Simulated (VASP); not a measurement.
# NbH2 (P1) in VASP: single point with r2SCAN

Aim: the single point of NbH2 with r2SCAN.

Everything below comes from runs of VASP 6.6.1. Logs are shortened: lines on timing, memory, paths and dates and some standing lists are left out, and cuts for length are marked.

**1. The cell of the first run**

The typed cell holds 6 atoms: a = 5.701 Å, b = 3.208 Å, c = 3.271 Å, α = 60.04°, β = 73.50°, γ = 89.65°.

**2. Single point, r2SCAN, collinear spin, zero start**

Input file POSCAR:

```
NbH2
1.0
   -2.3343250000      4.6359010000      2.3584580000
    2.2727190000      0.0162870000      2.2642770000
    2.3094840000      2.3157690000     -0.0204780000
Nb H
2 4
Direct
    0.9972380000      0.9972100000      0.9810480000
    0.5162440000      0.5639100000      0.9794490000
    0.1222800000      0.3248330000      0.2586950000
    0.6255980000      0.8864440000      0.2391290000
    0.3796830000      0.1932350000      0.7580470000
    0.8706410000      0.6578890000      0.7504080000
```

Input file INCAR.step1:

```
SYSTEM = NbH2
PREC = Accurate ; ENCUT = 550
ISMEAR = -1 ; SIGMA = 0.0171
LREAL = .FALSE. ; LASPH = .TRUE.
NELM = 200 ; ISPIN = 2
MAGMOM = 0 0 0 0 0 0 ; LMAXMIX = 4
NBANDS = 28 ; GGA = PE
ALGO = Normal ; EDIFF = 1E-5
LWAVE = .TRUE. ; LCHARG = .FALSE.
GGA_COMPAT = .FALSE.
```

Input file INCAR.step2:

```
SYSTEM = NbH2
PREC = Accurate ; ENCUT = 550
EDIFF = 1E-6 ; ISMEAR = -1
SIGMA = 0.0171 ; LREAL = .FALSE.
LASPH = .TRUE. ; NELM = 200
ALGO = Normal ; ISIF = 2
LWAVE = .FALSE. ; LCHARG = .FALSE.
ISPIN = 2 ; MAGMOM = 0 0 0 0 0 0
LORBIT = 11 ; LMAXMIX = 4
METAGGA = R2SCAN ; LMIXTAU = .TRUE.
NBANDS = 28 ; ISTART = 1
GGA_COMPAT = .FALSE.
```

Input file KPOINTS:

```
Automatic mesh
0
Gamma
  4 7 7
  0 0 0.5
```

Potentials or basis: VASP PAW PBE potentials, release 64 (Nb_sv, H).

Command:

```
$ cat potpaw_PBE.64/Nb_sv/POTCAR potpaw_PBE.64/H/POTCAR > POTCAR
$ cp INCAR.step1 INCAR
$ mpirun -np 1 vasp_std > vasp.out
$ cp INCAR.step2 INCAR
$ mpirun -np 1 vasp_std > vasp.out
```

OUTCAR:

```text
SYSTEM = NbH2
   PREC = Accurate
   ENCUT = 550
   EDIFF = 1E-6
   ISMEAR = -1
   LREAL = .FALSE.
   LASPH = .TRUE.
   NELM = 200
   ISIF = 2
   ISPIN = 2
   LORBIT = 11
   METAGGA = R2SCAN
   ISTART = 1

 ion  position               nearest neighbor table
   1  0.997  0.997  0.981-   6 1.85   3 1.94   3 1.94
   2  0.516  0.564  0.979-   4 1.83   6 1.91   5 1.93
   3  0.122  0.325  0.259-   1 1.94   1 1.94
   4  0.626  0.886  0.239-   2 1.83
   5  0.380  0.193  0.758-   2 1.93
   6  0.871  0.658  0.750-   1 1.85   2 1.91

  LATTYP: Found a triclinic cell.
 ALAT       =     3.2706148896
 B/A-ratio  =     2.0202428054
 C/A-ratio  =     0.9809126547
 COS(alpha) =     0.0036515357
 COS(beta)  =     0.4994076168
 COS(gamma) =     0.5024156721

  Lattice vectors:

 A1 = (  -2.3094840000,  -2.3157690000,   0.0204780000)
 A2 = (  -4.6805740000,   0.0206500000,   4.6636910000)
 A3 = (  -2.2727190000,  -0.0162870000,  -2.2642770000)

Analysis of symmetry for initial positions (statically):
=====================================================================
 Subroutine PRICEL returns:
 Original cell was already a primitive cell.

 Routine SETGRP: Setting up the symmetry group for a
 triclinic supercell.

 Subroutine GETGRP returns: Found  1 space group operations
 (whereof  1 operations were pure point group operations)
 out of a pool of  2 trial point group operations.

The static configuration has the point symmetry C_1 .

Analysis of symmetry for dynamics (positions and initial velocities):
=====================================================================
 Subroutine PRICEL returns:
 Original cell was already a primitive cell.

 Routine SETGRP: Setting up the symmetry group for a
 triclinic supercell.

 Subroutine GETGRP returns: Found  1 space group operations
 (whereof  1 operations were pure point group operations)
 out of a pool of  2 trial point group operations.

The dynamic configuration has the point symmetry C_1 .

Analysis of structural, dynamic, and magnetic symmetry:
=====================================================================
 Subroutine PRICEL returns:
 Original cell was already a primitive cell.

 Routine SETGRP: Setting up the symmetry group for a
 triclinic supercell.

 Subroutine GETGRP returns: Found  1 space group operations
 (whereof  1 operations were pure point group operations)
 out of a pool of  2 trial point group operations.

[... 140 lines left out ...]
  energy-cutoff  :      550.00
  volume of cell :       49.02
 maximum number of plane-waves:      1451
 NGX is ok and might be reduce to    48
   NGX = 21   NGY = 13   NGZ = 13

 number of electron      30.0000000 magnetization      -0.0000009

 number of electron      30.0000000 magnetization       0.0000002

 Free energy of the ion-electron system (eV)
  ---------------------------------------------------
  ext. energy  EPLUGINS =         0.00000000
  ---------------------------------------------------
  free energy    TOTEN  =       -64.77372192 eV

  energy without entropy =      -64.77158810  energy(sigma->0) =      -64.77265501

 E-fermi :   9.6149     XC(G=0): -12.7539

 val. band max:        9.6091238998   @ k =  -0.0000  -0.2857   0.0714
 cond. band min:       9.6191560725   @ k =  -0.0000   0.4286   0.3571
 fundamental gap:      0.0100321726
 Fermi energy:         9.6148736453

 spin component 1

 k-point     1 :       0.0000   -0.0000    0.0714
  band No.  band energies     occupation
      1     -47.7026      1.00000
      2     -47.6239      1.00000
      3     -23.4104      1.00000
      4     -22.8851      1.00000
      5     -22.8337      1.00000
      6     -22.8276      1.00000
[... 709 lines left out ...]
     26      20.2569      0.00000
     27      20.7136      0.00000

 [... further k-points ...]

 spin component 2

 k-point     1 :       0.0000   -0.0000    0.0714
  band No.  band energies     occupation
      1     -47.7026      1.00000
      2     -47.6239      1.00000
      3     -23.4104      1.00000
      4     -22.8851      1.00000
      5     -22.8337      1.00000
      6     -22.8276      1.00000
[... 709 lines left out ...]
     26      20.2569      0.00000
     27      20.7136      0.00000

 [... further k-points ...]

 [bands above 27 left out]

------------------------ aborting loop because EDIFF is reached ----------------------------------------

  FORCE on cell =-STRESS in cart. coord.  units (eV):
  Direction    XX          YY          ZZ          XY          YZ          ZX
  --------------------------------------------------------------------------------------
  -------------------------------------------------------------------------------------
  Total       -1.7370154     -1.6333176     -1.5131914      1.3240963      1.4262435      1.2694032
  in kB      -56.7690487    -53.3800041    -49.4540447     43.2740492     46.6124191     41.4865701
  external PRESSURE =     -53.2010325 kB  Pullay stress =       0.0000000 kB

 VOLUME and BASIS-vectors are now :
 -----------------------------------------------------------------------------
  energy-cutoff  :      550.00
  volume of cell :       49.02
      direct lattice vectors                 reciprocal lattice vectors
    -2.334325000  4.635901000  2.358458000    -0.106966994  0.107619260  0.106591696
     2.272719000  0.016287000  2.264277000     0.113345631 -0.110131666  0.328666036
     2.309484000  2.315769000 -0.020478000     0.213338349  0.217155286 -0.215695750

 POSITION                                       TOTAL-FORCE (eV/Angst)
 -----------------------------------------------------------------------------------
      2.20422      6.91122      4.58981         0.554708      0.631870      0.425337
      2.33855      4.67062      2.47433        -0.189847     -0.499311     -1.004385
      1.05026      1.17125      1.01861         0.304637      0.011505      0.658150
      1.10655      3.46842      3.47770         0.526436      0.481735      0.599288
      1.30356      3.51878      1.31748        -0.517849     -0.375099     -0.339757
      1.19589      5.78469      3.52765        -0.678085     -0.250700     -0.338632
 -----------------------------------------------------------------------------------
    total drift:                               -0.000458      0.000539      0.000374

  FREE ENERGIE OF THE ION-ELECTRON SYSTEM (eV)
  ---------------------------------------------------
  free  energy   TOTEN  =       -64.7737219191 eV

  energy  without entropy=      -64.7715880979  energy(sigma->0) =      -64.77265501

 total charge

# of ion       s       p       d       tot
------------------------------------------
    1        2.128   6.012   2.478  10.618
    2        2.129   6.014   2.487  10.630
    3        0.565   0.024   0.000   0.589
    4        0.582   0.030   0.000   0.612
    5        0.563   0.023   0.000   0.586
    6        0.583   0.030   0.000   0.613
--------------------------------------------------
tot          6.551  12.132   4.965  23.648

 magnetization (x)

# of ion       s       p       d       tot
------------------------------------------
    1        0.000   0.000   0.000   0.000
    2        0.000  -0.000   0.000   0.000
    3        0.000   0.000   0.000   0.000
    4       -0.000   0.000   0.000  -0.000
    5        0.000   0.000   0.000   0.000
    6        0.000   0.000   0.000   0.000
--------------------------------------------------
tot          0.000   0.000   0.000   0.000
```

Wall time 31 min (1 thread of Intel Xeon 8259CL, shared host); peak memory 0.37 GiB.

Results:

```
Free energy                                           : -64.7737 eV
Pressure                                              : -5.3 GPa
Largest force                                         : 1.138 eV/Å
Band gap on the k mesh                                : zero (filled and empty bands overlap)
Net moment                                            : 0.00 μB per cell
Valence electrons inside the program's atomic spheres : Nb 10.62, 10.63; H 0.59, 0.61 (each value once)
```

Forces in eV/Å, atoms in the order of the input:
```
Nb   0.555  0.632  0.425
Nb  -0.190 -0.499 -1.004
H    0.305  0.012  0.658
H    0.526  0.482  0.599
H   -0.518 -0.375 -0.340
H   -0.678 -0.251 -0.339
```

Levels at points of the mesh, in eV from the Fermi level:
Spin up:
```
           k point  band 12  band 13  band 14  band 15  band 16  band 17  band 18  band 19
(0.00, 0.00, 0.50)    -5.38    -4.29    -1.39    -0.85     2.43     2.52     2.73     2.77
(0.50, 0.00, 0.50)    -6.18    -2.95    -2.51     0.29     0.73     2.68     2.71     2.77
```
Spin down:
| k point | band 11 | band 12 | band 13 | band 14 | band 15 | band 16 | band 17 | band 18 | band 19 | band 20 |
| --- | --- | --- | --- | --- | --- | --- | --- | --- | --- | --- |
| (0.00, 0.00, 0.50) | -5.56 | -5.38 | -4.29 | -1.39 | -0.85 | 2.43 | 2.52 | 2.73 | 2.77 | 2.97 |
| (0.50, 0.00, 0.50) | -6.48 | -6.18 | -2.95 | -2.51 | 0.29 | 0.73 | 2.68 | 2.71 | 2.77 | 2.80 |

Caveat: the cell stands under tension; the PAW data sets were made with another functional, which shifts forces and pressure a little.
